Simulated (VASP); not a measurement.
# Be6S (P4/mmm) in VASP: a series of runs

Be6S is run at these levels: PBE; tasks: relaxation of cell and atoms, single point.

Everything below comes from runs of VASP 6.6.1. Logs are shortened: lines on timing, memory, paths and dates and some standing lists are left out, and cuts for length are marked.

### 1 The cell of the first run

The structure is tetragonal, space group P4/mmm (No. 123). The conventional cell has a = 3.478 Å, b = 3.478 Å, c = 6.431 Å, α = 90.00°, β = 90.00°, γ = 90.00°. Within 2.8 Å of Be (site symmetry 4/mmm) lie 12 Be at 2.09 to 2.46 Å. Be (site symmetry 2mm) has 9 Be at 2.09 to 2.46 Å and 2 S at 2.70 Å within 2.8 Å. Within 2.8 Å of Be (site symmetry 4/mmm) lie 12 Be at 2.09 to 2.46 Å. S (site symmetry 4/mmm) has 10 Be at 2.70 to 3.22 Å and 4 S at 3.48 Å within 3.6 Å.

The cell was generated, and may not be a known phase.

### 2 Relaxation of cell and atoms, PBE

INCAR reads:

```
SYSTEM = Be6S
ALGO     = Normal         ! electronic algorithm
EDIFF    = 1E-7           ! SCF threshold, eV
EDIFFG   = -0.08          ! ionic threshold
ENCUT    = 600            ! plane-wave cutoff, eV
GGA      = PE             ! functional
GGA_COMPAT= .False.      
IBRION   = 2              ! ionic algorithm
ISIF     = 3              ! what is computed and relaxed
ISMEAR   = 0              ! smearing method
LASPH    = .True.         ! aspherical terms in the spheres
LCHARG   = .False.        ! write CHGCAR
LREAL    = .False.        ! projectors in reciprocal space
LWAVE    = .False.        ! write WAVECAR
NELM     = 120            ! most SCF steps
NELMIN   = 4            
NSW      = 36             ! ionic steps
PREC     = Accurate       ! precision mode
SIGMA    = 0.2            ! smearing width, eV
```

KPOINTS reads:

```
k-points
0
Gamma
  5 5 3
  0 0 0
```

POSCAR reads:

```
Be6S
1.0
    3.4778348800      0.0000000000      0.0000000000
    0.0000000000      3.4778348800      0.0000000000
    0.0000000000      0.0000000000      6.4305552100
Be S
6 1
Direct
    0.5000000000      0.5000000000      0.0000000000
    0.0000000000      0.5000000000      0.1792919100
    0.5000000000      0.0000000000      0.8207080900
    0.0000000000      0.5000000000      0.8207080900
    0.5000000000      0.0000000000      0.1792919100
    0.0000000000      0.0000000000      0.0000000000
    0.0000000000      0.0000000000      0.5000000000
```

Potentials or basis: VASP PAW PBE potentials, release 64 (Be, S).

Launch:

```bash
cat potpaw_PBE.64/Be/POTCAR potpaw_PBE.64/S/POTCAR > POTCAR
mpirun -np 1 vasp_std > vasp.out
```

OUTCAR:

```text
SYSTEM = Be6S
   EDIFF = 1E-7
   EDIFFG = -0.08
   ENCUT = 600
   GGA = PE
   IBRION = 2
   ISIF = 3
   ISMEAR = 0
   LASPH = .True.
   LREAL = .False.
   NELM = 120
   NELMIN = 4
   NSW = 36
   PREC = Accurate

 ion  position               nearest neighbor table
   1  0.500  0.500  0.000-   2 2.09   3 2.09   4 2.09   5 2.09   3 2.09   5 2.09   2 2.09   4 2.09

   2  0.000  0.500  0.179-   1 2.09   6 2.09   6 2.09   1 2.09   4 2.31
   3  0.500  0.000  0.821-   1 2.09   6 2.09   1 2.09   6 2.09   5 2.31
   4  0.000  0.500  0.821-   1 2.09   6 2.09   6 2.09   1 2.09   2 2.31
   5  0.500  0.000  0.179-   1 2.09   6 2.09   1 2.09   6 2.09   3 2.31
   6  0.000  0.000  0.000-   2 2.09   3 2.09   4 2.09   5 2.09   2 2.09   4 2.09   3 2.09   5 2.09

   7  0.000  0.000  0.500-

  LATTYP: Found a simple tetragonal cell.
 ALAT       =     3.4778348800
 C/A-ratio  =     1.8490110750

  Lattice vectors:

 A1 = (   3.4778348800,   0.0000000000,   0.0000000000)
 A2 = (   0.0000000000,   3.4778348800,   0.0000000000)
 A3 = (   0.0000000000,   0.0000000000,   6.4305552100)

Analysis of symmetry for initial positions (statically):
=====================================================================
 Subroutine PRICEL returns:
 Original cell was already a primitive cell.

 Routine SETGRP: Setting up the symmetry group for a
 simple tetragonal supercell.

 Subroutine GETGRP returns: Found 16 space group operations
 (whereof 16 operations were pure point group operations)
 out of a pool of 16 trial point group operations.

The static configuration has the point symmetry D_4h.

Analysis of symmetry for dynamics (positions and initial velocities):
=====================================================================
 Subroutine PRICEL returns:
 Original cell was already a primitive cell.

 Routine SETGRP: Setting up the symmetry group for a
 simple tetragonal supercell.

 Subroutine GETGRP returns: Found 16 space group operations
 (whereof 16 operations were pure point group operations)
 out of a pool of 16 trial point group operations.

The dynamic configuration has the point symmetry D_4h.

 Subroutine INISYM returns: Found 16 space group operations
 (whereof 16 operations are pure point group operations),
 and found     1 'primitive' translations

----------------------------------------------------------------------------------------

                                     Primitive cell

  volume of cell :      77.7797

  direct lattice vectors                    reciprocal lattice vectors
     3.477834880  0.000000000  0.000000000     0.287535215  0.000000000  0.000000000
     0.000000000  3.477834880  0.000000000     0.000000000  0.287535215  0.000000000
     0.000000000  0.000000000  6.430555210     0.000000000  0.000000000  0.155507568

  length of vectors
     3.477834880  3.477834880  6.430555210     0.287535215  0.287535215  0.155507568

  position of ions in fractional coordinates (direct lattice)
     0.500000000  0.500000000  0.000000000
     0.000000000  0.500000000  0.179291910
     0.500000000  0.000000000  0.820708090
     0.000000000  0.500000000  0.820708090
     0.500000000  0.000000000  0.179291910
     0.000000000  0.000000000  0.000000000
     0.000000000  0.000000000  0.500000000

  ion indices of the primitive-cell ions
   primitive index   ion index
                 1           1
                 2           2
                 3           3
                 4           4
                 5           5
                 6           6
                 7           7

----------------------------------------------------------------------------------------

 KPOINTS: k-points

Automatic generation of k-mesh.
 Grid dimensions read from file:
 generate k-points for:    5    5    3

 Generating k-lattice:

  Cartesian coordinates                     Fractional coordinates (reciprocal lattice)
     0.057507043  0.000000000  0.000000000     0.200000000  0.000000000  0.000000000
     0.000000000  0.057507043  0.000000000     0.000000000  0.200000000  0.000000000
     0.000000000  0.000000000  0.051835856     0.000000000  0.000000000  0.333333333

  Length of vectors
     0.057507043  0.057507043  0.051835856

  Shift w.r.t. Gamma in fractional coordinates (k-lattice)
     0.000000000  0.000000000  0.000000000

 Subroutine IBZKPT returns following result:
 ===========================================

 Found     12 irreducible k-points:

 Following reciprocal coordinates:
            Coordinates               Weight
  0.000000  0.000000  0.000000      1.000000
  0.200000  0.000000  0.000000      4.000000
  0.400000  0.000000  0.000000      4.000000
  0.200000  0.200000  0.000000      4.000000
  0.400000  0.200000  0.000000      8.000000
  0.400000  0.400000  0.000000      4.000000
  0.000000  0.000000  0.333333      2.000000
  0.200000  0.000000  0.333333      8.000000
  0.400000  0.000000  0.333333      8.000000
  0.200000  0.200000  0.333333      8.000000
  0.400000  0.200000  0.333333     16.000000
  0.400000  0.400000  0.333333      8.000000
   k-points           NKPTS =     12   k-points in BZ     NKDIM =     12   number of bands    NBANDS=     13
   number of dos      NEDOS =    301   number of ions     NIONS =      7
   total plane-waves  NPLWV =  42336
   dimension x,y,z NGX =    28 NGY =   28 NGZ =   54
   dimension x,y,z NGXF=    56 NGYF=   56 NGZF=  108
   ions per type =               6   1
   NGX,Y,Z   is equivalent  to a cutoff of  13.38, 13.38, 13.96 a.u.
   NGXF,Y,Z  is equivalent  to a cutoff of  26.77, 26.77, 27.92 a.u.
 SYSTEM =  Be6S
   PREC   = accura    normal or accurate (medium, high low for compatibility)
   ISTART =      0    job   : 0-new  1-cont  2-samecut
   ICHARG =      2    charge: 1-file 2-atom 10-const
   ISPIN  =      1    spin polarized calculation?
   LNONCOLLINEAR =      F non collinear calculations
   LSORBIT =      F    spin-orbit coupling
   LASPH  =      T    aspherical Exc in radial PAW
   ENCUT  =  600.0 eV  44.10 Ry    6.64 a.u.   6.95  6.95 12.84*2*pi/ulx,y,z
   NELM   =    120;   NELMIN=  4; NELMDL= -5     # of ELM steps
   EDIFF  = 0.1E-06   stopping-criterion for ELM
   LREAL  =      F    real-space projection
   EDIFFG = -.8E-01   stopping-criterion for IOM
   NSW    =     36    number of steps for IOM
   IBRION =      2    ionic relax: 0-MD 1-quasi-New 2-CG
   NFREE  =      1    steps in history (QN), initial steepest desc. (CG)
   ISIF   =      3    stress and relaxation
   ISYM   =      2    0-nonsym 1-usesym 2-fastsym
   POTIM  = 0.5000    time-step for ionic-motion
   TEBEG  =    0.0;   TEEND  =   0.0 temperature during run
   PSTRESS=    0.0 pullay stress
   NELECT =      18.0000    total number of electrons
   NUPDOWN=      -1.0000    fix difference up-down
   EMIN   =  10.00;   EMAX   =-10.00  energy-range for DOS
   EFERMI =   0.00;   METHOD = LEGACY
   ISMEAR =     0;   SIGMA  =   0.20  broadening in eV -4-tet -1-fermi 0-gaus
   EFERMI_NEDOS =   21; number of points for ismear=-14 and -15
   IALGO  =     38    algorithm
   IMIX   =      4    mixing-type and parameters
     AMIX     =   0.40;   BMIX     =  1.00
     AMIX_MAG =   1.60;   BMIX_MAG =  1.00
  volume/ion in A,a.u.               =      11.11        74.98
  Fermi-wavevector in a.u.,A,eV,Ry     =   1.005102  1.899368 13.745018  1.010230
  Thomas-Fermi vector in A             =   2.137760
   LORBIT       =      0    0 simple, 1 ext, 2 COOP (PROOUT), +10 PAW based schemes
   GGA     = PE    functional components
   LHFCALC =     F    Hartree Fock is set to
   AEXX    =    0.0000 exact exchange contribution
   IVDW    =     0    specifies the selected vdW correction
   LEPSILON=     F    determine dielectric tensor
   LRPA    =     F    only Hartree local field effects (RPA)
 conjugate gradient relaxation of ions
 non-spin polarized calculation
 Gauss-broadening in eV      SIGMA  =   0.20
  energy-cutoff  :      600.00
  volume of cell :       77.78
 maximum number of plane-waves:      2612
 NGX is ok and might be reduce to    28

--------------------------------------- Ionic step        1  -------------------------------------------

 number of electron      18.0000000 magnetization

 Free energy of the ion-electron system (eV)
  ---------------------------------------------------
  ext. energy  EPLUGINS =         0.00000000
  ---------------------------------------------------
  free energy    TOTEN  =       -24.72149126 eV

  energy without entropy =      -24.71005120  energy(sigma->0) =      -24.71577123

------------------------ aborting loop because EDIFF is reached ----------------------------------------

  FORCE on cell =-STRESS in cart. coord.  units (eV):
  Direction    XX          YY          ZZ          XY          YZ          ZX
  --------------------------------------------------------------------------------------
  -------------------------------------------------------------------------------------
  Total       -0.0966072     -0.0966072     -2.8247001      0.0000000     -0.0000000     -0.0000000
  in kB       -1.9900025     -1.9900025    -58.1857364      0.0000000     -0.0000000     -0.0000000
  external PRESSURE =     -20.7219138 kB  Pullay stress =       0.0000000 kB
[... 28 lines left out ...]
--------------------------------------- Ionic step        2  -------------------------------------------

 number of electron      18.0000002 magnetization

 E-fermi :   5.3627     XC(G=0):  -9.8411

 val. band max:        5.1693747765   @ k =   0.4000   0.0000   0.0000
 cond. band min:       5.5701715480   @ k =   0.0000   0.0000   0.0000
 fundamental gap:      0.4007967715
 Fermi energy:         5.3627015963

 k-point     1 :       0.0000    0.0000    0.0000
  band No.  band energies     occupation
      1      -8.3159      2.00000
      2      -4.2863      2.00000
      3      -2.1466      2.00000
      4       2.1026      2.00000
      5       2.1026      2.00000
      6       3.9914      2.00000
      7       4.4560      2.00000
      8       4.4560      2.00000
      9       5.5702      0.14237
     10       6.8485      0.00000
     11       6.8580      0.00000
     12       6.8580      0.00000
     13       8.8843      0.00000
[... 249 lines left out ...]
  FREE ENERGIE OF THE ION-ELECTRON SYSTEM (eV)
  ---------------------------------------------------
  free  energy   TOTEN  =       -25.4883372179 eV

  energy  without entropy=      -25.4383497257  energy(sigma->0) =      -25.46334347

[... ionic steps 4 to 10 ...]

--------------------------------------- Ionic step       11  -------------------------------------------

 number of electron      18.0000000 magnetization

------------------------ aborting loop because EDIFF is reached ----------------------------------------
[... 77 lines left out ...]
--------------------------------------- Ionic step       13  -------------------------------------------

 number of electron      18.0000000 magnetization

 Free energy of the ion-electron system (eV)
  ---------------------------------------------------
  ext. energy  EPLUGINS =         0.00000000
  ---------------------------------------------------
  free energy    TOTEN  =       -25.88062729 eV

  energy without entropy =      -25.83815597  energy(sigma->0) =      -25.85939163

 E-fermi :   6.8136     XC(G=0): -10.3887

 val. band max:        6.8043824271   @ k =   0.4000   0.4000   0.0000
 cond. band min:       6.9447817243   @ k =   0.0000   0.0000   0.0000
 fundamental gap:      0.1403992972
 Fermi energy:         6.8135706389

 k-point     1 :       0.0000    0.0000    0.0000
  band No.  band energies     occupation
      1      -8.6764      2.00000
      2      -2.9809      2.00000
      3      -2.2700      2.00000
      4       3.2704      2.00000
      5       3.5643      2.00000
      6       3.5643      2.00000
      7       6.5718      1.91259
      8       6.5718      1.91259
      9       6.9448      0.35351
     10       7.9167      0.00000
     11       7.9167      0.00000
     12       9.9252      0.00000
     13      10.4377      0.00000
[... 208 lines left out ...]
  FREE ENERGIE OF THE ION-ELECTRON SYSTEM (eV)
  ---------------------------------------------------
  free  energy   TOTEN  =       -25.8806272899 eV

  energy  without entropy=      -25.8381559730  energy(sigma->0) =      -25.85939163

 reached required accuracy - stopping structural energy minimisation
```

Wall time 2.1 min (1 thread of Intel Xeon 8481C, shared host); peak memory 0.2 GiB.

What came out:

```
Free energy                           : -25.8806 eV
Relaxed volume                        : 9.65 Å³/atom
Relaxed cell                          : a = 3.218 Å, b = 3.218 Å, c = 6.523 Å, α = 90.00°, β = 90.00°, γ = 90.00°
Space group after relaxing (to 0.1 Å) : P4/mmm (No. 123)
Energy gained by relaxing             : 165.6 meV/atom
Ionic steps                           : 13
Pressure after relaxing               : 0.5 GPa
Largest force after relaxing          : 0.018 eV/Å
Band gap on the k mesh                : zero (bands 9 and 10 overlap by 1.97 eV)
```

Forces on the atoms (eV/Å):
```
Be   0.000  0.000  0.000
Be   0.000  0.000 -0.018
Be   0.000  0.000  0.018
Be   0.000  0.000  0.018
Be   0.000  0.000 -0.018
Be   0.000  0.000  0.000
S    0.000  0.000  0.000
```

The path:
| step | energy change (eV) | largest force (eV/Å) | pressure (GPa) | volume (Å³) |
| --- | --- | --- | --- | --- |
| 1 | 0.0000 | 1.5545 | -2.07 | 77.78 |
| 2 | -0.4280 | 0.9695 | -2.98 | 76.16 |
| 3 | -0.7668 | 0.0984 | -3.02 | 73.12 |
| 4 | -0.7680 | 0.0385 | -2.95 | 72.91 |
| 5 | -0.8649 | 0.1745 | 0.41 | 69.73 |
| 6 | -0.9089 | 0.3537 | 7.05 | 65.14 |
| 7 | -0.9451 | 0.3751 | 7.60 | 64.73 |
| 8 | -1.0208 | 0.2507 | 8.79 | 63.47 |
| 9 | -1.0222 | 0.2163 | 9.16 | 63.05 |
| 10 | -1.0824 | 0.1545 | 6.78 | 64.13 |
| 11 | -1.1560 | 0.0018 | 0.98 | 67.19 |
| 12 | -1.1564 | 0.0125 | 0.60 | 67.42 |
| 13 | -1.1591 | 0.0181 | 0.48 | 67.54 |

Final structure:
```
CELL_PARAMETERS angstrom
3.21763 0.00000 0.00000
0.00000 3.21763 0.00000
0.00000 0.00000 6.52335
ATOMIC_POSITIONS crystal
Be 0.50000 0.50000 0.00000
Be 0.00000 0.50000 0.23350
Be 0.50000 0.00000 0.76650
Be 0.00000 0.50000 0.76650
Be 0.50000 0.00000 0.23350
Be 0.00000 0.00000 0.00000
S 0.00000 0.00000 0.50000
```

Levels at points of the mesh, in eV from the Fermi level:
```tsv
k point	band 6	band 7	band 8	band 9	band 10	band 11	band 12	band 13
(0.00, 0.00, 0.00)	-3.25	-0.24	-0.24	0.13	1.10	1.10	3.11	3.62
```

Caveat: the k points lie up to 0.39 Å⁻¹ apart in the final cell, too coarse for converged energies and pressures of a metal.

[end of part 1 of 2]

The gap in the log of VASP goes by the Fermi energy; the results here count the filled bands.